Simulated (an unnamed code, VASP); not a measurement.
# CaClF in VASP and in the unnamed code

```
CELL_PARAMETERS angstrom
3.63132 0.00000 0.00000
-1.81566 3.14482 0.00000
0.00000 0.00000 29.96617
ATOMIC_POSITIONS crystal
Ca 0.33333 0.66667 0.30777
F 0.66667 0.33333 0.34339
Cl 0.66667 0.33333 0.24986
```

Alike in both runs: task single point; functional PBE0; k mesh 6 × 6 × 1; no spin polarisation.

|  | VASP | unnamed code |
| --- | --- | --- |
| version | VASP 6.6.1 | unnamed code |
| potentials or method | VASP PAW PBE potentials, release 64 (Ca_sv, F, Cl) | plane waves, PAW |
| plane-wave cutoff (eV) | 520 | 420 |
| occupations | gaussian, width 0.01 eV | fixed |
| valence electrons in the cell | 24 | 24 |

```tsv
	VASP	unnamed code	unnamed code less VASP
gap on the k mesh at the Fermi level (eV)	6.58	6.55	-0.024
rms of the force components (eV/Å)	0.009	0.015	+0.0063
```

Atom by atom the forces differ by 0.015 eV/Å (rms over components). The unnamed code's warnings: stress exchange threshold loose, stress scf threshold loose.

Time and hardware:

|  | VASP | unnamed code |
| --- | --- | --- |
| wall time | not given | 61 s |
| run on | 1 core | 4 threads |
| processor | Intel Xeon 8259CL | AMD EPYC 9R45 (Zen 5) |
| launch command | `mpirun -np 1 vasp_std > vasp.out` | `dft run input.yaml --threads 4 --pin off --max-ram 5529MiB --backend cpu --events-out ev --progress --plain --runs-dir out` |

Each time is that of a single run on a host shared with other jobs, which can slow it. A time includes anything else that the run computed. The unnamed code was a development build. These times show the scale of the cost.
